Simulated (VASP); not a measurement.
Ca4AlO:

```
CELL_PARAMETERS angstrom
5.78363 0.00000 0.00000
-2.89181 5.00877 0.00000
0.00000 0.00000 4.39302
ATOMIC_POSITIONS crystal
Ca 0.33333 0.66667 0.00000
Ca 0.16764 0.33528 0.50000
Ca 0.66472 0.83236 0.50000
Ca 0.16764 0.83236 0.50000
Al 0.66667 0.33333 0.00000
O 0.00000 0.00000 0.00000
```

The cell was generated, and may not be a known phase.

```yaml
Program: VASP 6.6.1
Task: relaxation of cell and atoms
Functional: PBE
Potentials_or_basis: VASP PAW PBE potentials, release 64 (Ca_sv, Al, O_h)
Cutoff: 1340 eV
k_mesh: 3 × 3 × 4
Occupations: gaussian, width 0.1 eV
Spin: no spin polarisation
```

At the start: pressure 10.1 GPa; volume 21.21 Å³/atom.

Task: How do energy, volume and symmetry change on relaxing?

Result: Over 11 steps the energy falls by 795.8 meV/atom and the volume is 34.06 Å³/atom (+60.6 %); space group P-6m2 (No. 187, to 0.1 Å) before and after.

Step by step:
```tsv
step	energy change (eV)	largest force (eV/Å)	pressure (GPa)	volume (Å³)
1	0.0000	4.0250	10.15	127.26
2	-2.4726	0.1589	0.94	153.38
3	-2.5813	0.5716	-0.45	161.31
4	-3.2290	0.0902	-0.47	163.24
5	-4.0009	1.3801	1.38	162.79
6	-4.4118	0.8185	1.45	173.25
7	-4.6063	0.1199	2.52	184.39
8	-4.7324	0.0666	-1.09	216.81
9	-4.7738	0.0063	-0.01	205.71
10	-4.7738	0.0039	0.04	205.27
11	-4.7750	0.0126	0.08	204.37
```

Final structure:
```yaml
crystal:
  lattice:
    - [8.41937, 0.00000, 0.00000]
    - [-4.20969, 7.29139, 0.00000]
    - [0.00000, 0.00000, 3.32907]
  atoms:
    - { symbol: Ca, position: [0.33333, 0.66667, 0.00000] }
    - { symbol: Ca, position: [0.12433, 0.24867, 0.50000] }
    - { symbol: Ca, position: [0.75133, 0.87567, 0.50000] }
    - { symbol: Ca, position: [0.12433, 0.87567, 0.50000] }
    - { symbol: Al, position: [0.66667, 0.33333, 0.00000] }
    - { symbol: O, position: [0.00000, 0.00000, 0.00000] }
```

Caveat: the k points lie up to 0.47 Å⁻¹ apart in the final cell, too coarse for converged energies and pressures of a metal; the volume moved by over 15 % at a fixed basis, so the end points are rough.

Timing: the PBE cell relaxation behind this (6 atoms in its input) took 22 min of wall time on one MPI rank of Intel Xeon Platinum 8488C (Sapphire Rapids). Command: `mpirun -np 1 vasp_std > vasp.out`. The host was shared, so the time is rough.
